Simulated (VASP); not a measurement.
A run of VASP 6.6.1 is set up as follows.

The input INCAR:

```
SYSTEM = Si17N24
PREC = Accurate
ENCUT = 520
EDIFF = 1E-6
ISMEAR = -1
SIGMA = 0.01
LREAL = Auto
LASPH = .TRUE.
NELM = 200
ALGO = Normal
ISIF = 2
LWAVE = .FALSE.
LCHARG = .TRUE.
ISPIN = 2
MAGMOM = 0 0 0 0 0 0 0 0 0 0 0 0 0 0 0 0 0 0.01 0.01 0 0 0 0.09 0 0 0.01 0.04 0 0.03 0 0.3 0.01 0 0.01 0 0 0 0 0.2 0 0
LORBIT = 11
NUPDOWN = 1.0
GGA = PE
LELF = .TRUE.
LVHAR = .TRUE.
NBANDS = 124
NELECT = 191.0
GGA_COMPAT = .FALSE.
```

Contents of KPOINTS:

```
Automatic mesh
0
Gamma
  1 1 1
  0.25 0.25 0.25
```

Contents of POSCAR:

```
Si17N24
1.0
    7.6633883300      0.0000000000      0.0000000000
   -3.8316941700      6.6366889800      0.0000000000
    0.0000000000      0.0000000000      8.7784169900
Si N
17 24
Direct
    0.2308787276      0.8302933913      0.2560662136
    0.4005118271      0.2294579427      0.0888384547
    0.8224279185      0.5898133861      0.0841550362
    0.1789189153      0.4028737836      0.2478983400
    0.5865651575      0.7604710745      0.2504292064
    0.7641346649      0.1728649638      0.0846234578
    0.2318066895      0.8305599398      0.5779094347
    0.8243902244      0.5919121737      0.4176216514
    0.1801931727      0.4022409379      0.5847727450
    0.5868038331      0.7604799645      0.5836732301
    0.7671681492      0.1709652213      0.4172965358
    0.2316208665      0.8248230430      0.9170038299
    0.4017767843      0.2297742149      0.7453390523
    0.8230944127      0.5902976638      0.7502504162
    0.1728518038      0.3995171399      0.9167077628
    0.5909290858      0.7656994347      0.9169898182
    0.7649244540      0.1731492923      0.7492148080
    0.3293802830      0.6664083571      0.2472756765
    0.6630751898      0.3302566998      0.0810011647
    0.9668067819      0.6751125469      0.2468193300
    0.2999627229      0.9670870549      0.0830172457
    0.6704607133      0.7007101002      0.0819253632
    0.3354886954      0.3169285176      0.2348036101
    0.0240114041      0.3327950137      0.0813383553
    0.7013206400      0.0245357287      0.2487810732
    0.3297584786      0.6658624524      0.5864478762
    0.6979519652      0.3423863928      0.4188304115
    0.9677045082      0.6766624161      0.5877576795
    0.2951698794      0.9604133958      0.4168813129
    0.6714688642      0.7026655933      0.4170704131
    0.3362547048      0.3149059729      0.5980589673
    0.0345992643      0.3212909338      0.4163273406
    0.7015209596      0.0242953980      0.5853034785
    0.3309457468      0.6626326792      0.9171125055
    0.6641815554      0.3307349503      0.7538794304
    0.9675474848      0.6693149270      0.9172453313
    0.3012333391      0.9671800230      0.7511618561
    0.6701484557      0.7000897607      0.7522803949
    0.3249656584      0.2908261945      0.9167478612
    0.0250792753      0.3322700531      0.7513900294
    0.6979322437      0.0271740925      0.9168707763
```

Potentials or basis: VASP PAW PBE potentials, release 64 (Si, N).

Launch:

```console
$ cat potpaw_PBE.64/Si/POTCAR potpaw_PBE.64/N/POTCAR > POTCAR
$ mpirun -np 1 vasp_std > vasp.out
```

Task: Predict the largest force.

Result: 0.180 eV/Å.

Forces on the atoms (eV/Å):
```
Si   0.004 -0.022  0.069
Si  -0.066  0.117  0.027
Si  -0.002 -0.031 -0.028
Si   0.002  0.071  0.006
Si  -0.016 -0.107 -0.015
Si   0.093  0.105 -0.022
Si  -0.016 -0.018 -0.062
Si   0.009  0.119 -0.046
Si   0.044 -0.009 -0.003
Si   0.020 -0.113  0.026
Si   0.164 -0.054 -0.048
Si  -0.083 -0.077  0.019
Si  -0.101  0.066 -0.067
Si  -0.010 -0.038  0.031
Si  -0.002  0.027 -0.022
Si   0.031 -0.087  0.012
Si   0.107  0.098  0.023
N   -0.056 -0.028 -0.031
N    0.059  0.017  0.025
N    0.031  0.034  0.146
N    0.028 -0.099 -0.033
N   -0.008  0.005 -0.012
N    0.127 -0.058 -0.113
N   -0.094 -0.106  0.046
N   -0.029  0.106  0.022
N   -0.083 -0.018  0.025
N   -0.070  0.034 -0.034
N    0.023 -0.002 -0.137
N    0.055  0.008  0.022
N    0.008 -0.002 -0.004
N   -0.039  0.047  0.116
N   -0.126 -0.080  0.076
N   -0.025  0.106 -0.001
N   -0.018 -0.009 -0.011
N    0.060  0.012 -0.022
N    0.076  0.098 -0.003
N    0.022 -0.097  0.019
N   -0.014  0.027 -0.009
N    0.057 -0.006  0.017
N   -0.127 -0.102 -0.009
N   -0.037  0.066  0.006
```

Caveat: the k points lie up to 0.47 Å⁻¹ apart; the cell carries a net charge on a neutralising background, which shifts energy and pressure; the total moment is fixed, so each spin has its own Fermi level and the state may be an excited one.

Run time: the PBE single point behind this (41 atoms in its input) needed 44 min on one MPI rank of virtual AMD Turin. The host was shared with other jobs, which can slow a run.
